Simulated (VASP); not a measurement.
Input of a VASP 6.6.1 run:

The input INCAR:

```
SYSTEM = TiH3Br
PREC     = Accurate       ! precision mode
ENCUT    = 520            ! plane-wave cutoff, eV
EDIFF    = 1E-6           ! SCF threshold, eV
ISMEAR   = 0              ! smearing method
SIGMA    = 0.1            ! smearing width, eV
LREAL    = .FALSE.        ! projectors in reciprocal space
LASPH    = .TRUE.         ! aspherical terms in the spheres
NELM     = 60             ! most SCF steps
ALGO     = Normal         ! electronic algorithm
ISIF     = 2              ! what is computed and relaxed
LWAVE    = .FALSE.        ! write WAVECAR
LCHARG   = .FALSE.        ! write CHGCAR
GGA      = PE             ! functional
NBANDS   = 33             ! bands
```

Contents of KPOINTS:

```
Automatic mesh
0
G
  12 12 8
  0 0 0
```

POSCAR

```
TiH3Br
1.0
    5.2504322254      0.0000000000      0.0000000000
   -2.6252161127      4.5470076881      0.0000000000
    0.0000000000      0.0000000000      5.5036847993
Ti H Br
2 6 2
Direct
    0.0000000000      0.0000000000      0.5000000000
    0.0000000000      0.0000000000      0.0000000000
    0.8668366814      0.7336733628      0.7500000000
    0.2663266372      0.1331633186      0.7500000000
    0.1331633186      0.8668366814      0.2500000000
    0.8668366814      0.1331633186      0.7500000000
    0.7336733628      0.8668366814      0.2500000000
    0.1331633186      0.2663266372      0.2500000000
    0.6666666667      0.3333333333      0.2500000000
    0.3333333333      0.6666666667      0.7500000000
```

Potentials or basis: VASP PAW PBE potentials, release 64 (Ti_sv, H, Br).

Launch:

```console
$ cat potpaw_PBE.64/Ti_sv/POTCAR potpaw_PBE.64/H/POTCAR potpaw_PBE.64/Br/POTCAR > POTCAR
$ mpirun -np 1 vasp_std > vasp.out
```

(1) Estimate the band gap on the k mesh.

(2) Predict the largest force.

(3) What does it give for the pressure?

Answers

(1) zero (bands 22 and 23 overlap by 0.63 eV).

(2) 0.010 eV/Å.

(3) 0.0 GPa.

The PBE single point behind this (10 atoms in its input) needed 9.6 min of wall time on one MPI rank of Intel Xeon 6975P-C (Granite Rapids). The host was shared with other jobs.
